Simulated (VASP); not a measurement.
Crystal: KBr.

```
K Br
1.0
     0.00000    3.30000    3.30000
     3.30000    0.00000    3.30000
     3.30000    3.30000    0.00000
K Br
1 1
Direct
  0.00000 0.00000 0.00000
  0.50000 0.50000 0.50000
```

- Program: VASP 6.6.1
- Task: relaxation of cell and atoms
- Functional: LDA
- Potentials or basis: VASP PAW LDA potentials, release 64 (K_sv, Br)
- Cutoff: 500 eV
- k mesh: 6 × 6 × 6
- Occupations: gaussian, width 0.02 eV
- Spin: no spin polarisation

At the start: pressure -1.6 GPa; volume 35.94 Å³/atom.

Question: Where does the relaxation end?

Answer: Over 4 steps the energy falls by 19.0 meV/atom and the volume is 32.48 Å³/atom (-9.6 %); space group Fm-3m (No. 225, to 0.1 Å) before and after.

The path:
```
step  energy change (eV)  largest force (eV/Å)  pressure (GPa)  volume (Å³)
   1              0.0000                0.0000           -1.60        71.87
   2             -0.0287                0.0000           -0.88        68.21
   3             -0.0380                0.0000           -0.09        65.27
   4             -0.0380                0.0000            0.01        64.95
```

Final structure:
```
K Br
1.0
     0.00000    3.19044    3.19044
     3.19044    0.00000    3.19044
     3.19044    3.19044    0.00000
K Br
1 1
Direct
  0.00000 0.00000 0.00000
  0.50000 0.50000 0.50000
```

The LDA cell relaxation behind this (2 atoms in its input) took 45 s of wall time on one MPI rank of Intel Xeon 8481C. Launch command: `mpirun -np 1 vasp_std > vasp.out`. The host was shared with other jobs, which can slow a run.
